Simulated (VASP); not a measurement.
# AcO (P-6m2) in VASP: notebook, part 2 of 2

VASP 6.6.1. Earlier steps stand in the parts before.

**5. Single point, PBEsol**

This run uses another cell than the first one, of 20.04 Å³/atom.

INCAR

```
PREC = Accurate
ENCUT = 520
EDIFF = 1E-6
ISMEAR = 0
SIGMA = 0.05
LREAL = F
LASPH = T
NELM = 100
ALGO = Fast
ISIF = 2
LWAVE = F
LCHARG = F
GGA = PS
NBANDS = 16
```

KPOINTS

```
Automatic mesh
0
Gamma
  6 6 6
```

POSCAR

```
AcO
1.0
    3.6194845531      0.0000000000      0.0000000000
   -1.8097422766      3.1345655716      0.0000000000
    0.0000000000      0.0000000000      3.5324375997
Ac O
1 1
Direct
    0.0000000000      0.0000000000      0.0000000000
    0.6666666667      0.3333333333      0.5000000000
```

Potentials or basis: VASP PAW PBE potentials, release 64 (Ac, O).

Started as:

```bash
$ cat potpaw_PBE.64/Ac/POTCAR potpaw_PBE.64/O/POTCAR > POTCAR
$ mpirun -np 1 vasp_std > vasp.out
```

OUTCAR:

```text
PREC = Accurate
   ENCUT = 520
   EDIFF = 1E-6
   ISMEAR = 0
   LREAL = F
   LASPH = T
   NELM = 100
   ISIF = 2
   GGA = PS

 ion  position               nearest neighbor table
   1  0.000  0.000  0.000-   2 2.74   2 2.74   2 2.74   2 2.74   2 2.74   2 2.74
   2  0.667  0.333  0.500-   1 2.74   1 2.74   1 2.74   1 2.74   1 2.74   1 2.74

  LATTYP: Found a hexagonal cell.
 ALAT       =     3.6194845531
 C/A-ratio  =     0.9759504559

  Lattice vectors:

 A1 = (   3.6194845531,   0.0000000000,   0.0000000000)
 A2 = (  -1.8097422766,   3.1345655716,   0.0000000000)
 A3 = (   0.0000000000,   0.0000000000,   3.5324375997)

Analysis of symmetry for initial positions (statically):
=====================================================================
 Subroutine PRICEL returns:
 Original cell was already a primitive cell.

 Routine SETGRP: Setting up the symmetry group for a
 hexagonal supercell.

 Subroutine GETGRP returns: Found 12 space group operations
 (whereof 12 operations were pure point group operations)
 out of a pool of 24 trial point group operations.

[... 163 lines left out ...]

 E-fermi :   8.6081     XC(G=0): -11.0197

 val. band max:        8.5869488204   @ k =   0.3333   0.1667   0.1667
 cond. band min:       8.6353434448   @ k =   0.3333  -0.0000   0.3333
 fundamental gap:      0.0483946244
 Fermi energy:         8.6080989936

 k-point     1 :       0.0000    0.0000    0.0000
  band No.  band energies     occupation
      1     -27.1731      2.00000
      2     -10.2854      2.00000
      3      -6.3241      2.00000
      4      -5.9665      2.00000
      5      -5.9665      2.00000
      6       4.1169      2.00000
[... 433 lines left out ...]
      3      -7.5470      2.00000
      4      -7.1287      2.00000
      5      -6.1166      2.00000
      6       3.4632      2.00000
[... 8 lines left out ...]
     15      14.0912      0.00000
     16      14.2535      0.00000

 [... further k-points ...]

------------------------ aborting loop because EDIFF is reached ----------------------------------------

  FORCE on cell =-STRESS in cart. coord.  units (eV):
  Direction    XX          YY          ZZ          XY          YZ          ZX
  --------------------------------------------------------------------------------------
  -------------------------------------------------------------------------------------
  Total       -0.5895918     -0.5895918     -1.6977981      0.0000000      0.0000000      0.0000000
  in kB      -23.5702090    -23.5702090    -67.8731546      0.0000000      0.0000000      0.0000000
  external PRESSURE =     -38.3378575 kB  Pullay stress =       0.0000000 kB

 VOLUME and BASIS-vectors are now :
 -----------------------------------------------------------------------------
  energy-cutoff  :      520.00
  volume of cell :       40.08
      direct lattice vectors                 reciprocal lattice vectors
     3.619484553  0.000000000  0.000000000     0.276282433  0.159511737  0.000000000
    -1.809742277  3.134565572  0.000000000     0.000000000  0.319023475  0.000000000
     0.000000000  0.000000000  3.532437600     0.000000000  0.000000000  0.283090634

 POSITION                                       TOTAL-FORCE (eV/Angst)
 -----------------------------------------------------------------------------------
      0.00000      0.00000      0.00000        -0.000000      0.000000      0.000000
      1.80974      1.04486      1.76622         0.000000     -0.000000      0.000000
 -----------------------------------------------------------------------------------
    total drift:                                0.000000     -0.000000      0.000000

  FREE ENERGIE OF THE ION-ELECTRON SYSTEM (eV)
  ---------------------------------------------------
  free  energy   TOTEN  =       -14.3681809885 eV

  energy  without entropy=      -14.3636373958  energy(sigma->0) =      -14.36590919
```

OSZICAR:

```text
N       E                     dE             d eps       ncg     rms          rms(c)
DAV:   1     0.147233078509E+03    0.14723E+03   -0.70390E+03   896   0.996E+02
DAV:   2     0.308435305967E+00   -0.14692E+03   -0.13838E+03  1000   0.250E+02
DAV:   3    -0.153053941544E+02   -0.15614E+02   -0.14979E+02  1464   0.865E+01
DAV:   4    -0.158285937901E+02   -0.52320E+00   -0.52227E+00  1288   0.163E+01
[... 16 lines left out ...]
RMM:  21    -0.143681750515E+02   -0.30707E-05   -0.32424E-05   982   0.203E-02    0.419E-03
RMM:  22    -0.143681773128E+02   -0.22613E-05   -0.23154E-05   938   0.178E-02    0.334E-03
RMM:  23    -0.143681789430E+02   -0.16302E-05   -0.16866E-05   886   0.159E-02    0.198E-03
RMM:  24    -0.143681801133E+02   -0.11703E-05   -0.12262E-05   859   0.130E-02    0.872E-04
RMM:  25    -0.143681809885E+02   -0.87521E-06   -0.91286E-06   811   0.103E-02
   1 F= -.14368181E+02 E0= -.14365909E+02  d E =-.454359E-02
```

stdout:

```text
POSCAR found type information on POSCAR AcO
 POSCAR found :  2 types and       2 ions
 scaLAPACK will be used
 -----------------------------------------------------------------------------
|                                                                             |
|                                                                             |
|     You enforced a specific xc type in the INCAR file but a different       |
|     I HOPE YOU KNOW WHAT YOU ARE DOING!                                     |
|                                                                             |
 -----------------------------------------------------------------------------

 LDA part: xc-table for (Slater+PW92), standard interpolation
 POSCAR, INCAR and KPOINTS ok, starting setup
 FFT: planning ... GRIDC
 FFT: planning ... GRID_SOFT
 FFT: planning ... GRID
 WAVECAR not read
 entering main loop
```

Wall time 29 s (1 thread of AMD EPYC 9R45 (Zen 5), shared host); peak memory 0.14 GiB.

Results:

```
Free energy            : -14.3682 eV
Pressure               : -3.8 GPa
Band gap on the k mesh : zero (an odd number of electrons rules out a gap without spin polarisation)
```

Levels at points of the mesh, in eV from the Fermi level:
| k point | band 6 | band 7 | band 8 | band 9 | band 10 | band 11 |
| --- | --- | --- | --- | --- | --- | --- |
| (0.00, 0.00, 0.00) | -4.49 | -4.49 | -3.80 | -2.06 | -0.69 | 2.95 |
| (0.50, 0.00, 0.00) | -5.66 | -4.96 | -3.95 | -1.39 | 2.31 | 3.60 |
| (0.00, 0.00, 0.50) | -6.18 | -4.58 | -4.58 | 0.24 | 2.04 | 2.04 |
| (0.50, 0.00, 0.50) | -5.13 | -5.08 | -4.72 | 0.80 | 1.52 | 4.32 |

Caveat: the cell stands under tension; the PAW data sets were made with another functional, which shifts forces and pressure a little; spin-orbit coupling is left out, which moves the levels of the heavy elements; an odd number of electrons without spin polarisation forces a metal; a magnetic or distorted state may lie lower.

**6. Summary**

| task | cell | k mesh | cutoff (eV) | gap on the mesh (eV) | pressure (GPa) |
| --- | --- | --- | --- | --- | --- |
| single point | a = 3.604, b = 3.604, c = 3.424 Å, angles 90.0, 90.0, 120.0°, 2 atoms | 10 × 10 × 10 | 520 | none | 0.3 |
| relaxation of shape and atoms at fixed volume | relaxed from a = 3.602, b = 3.602, c = 3.429 Å, angles 90.0, 90.0, 120.0°, 2 atoms | 10 × 10 × 10 | 600 | none | 0.3 |
| single point | a = 3.609, b = 3.609, c = 3.428 Å, angles 90.0, 90.0, 120.0°, 2 atoms | 10 × 10 × 10 | 520 | none | -0.1 |
| single point | a = 3.619, b = 3.619, c = 3.532 Å, angles 90.0, 90.0, 120.0°, 2 atoms | 6 × 6 × 6 | 520 | none | -3.8 |

Alike in all rows: level PBEsol; potentials or basis VASP PAW PBE potentials, release 64 (Ac, O); no spin polarisation; smearing gaussian 0.05 eV.

Caveats: the PAW data sets were made with another functional, which shifts forces and pressure a little; spin-orbit coupling is left out, which moves the levels of the heavy elements; an odd number of electrons without spin polarisation forces a metal; a magnetic or distorted state may lie lower; the cell stands under tension (at least some runs).

Total energies depend on the potentials used, so only differences within one code and one set of settings carry meaning.

The gap in the log of VASP goes by the Fermi energy; the results here count the filled bands.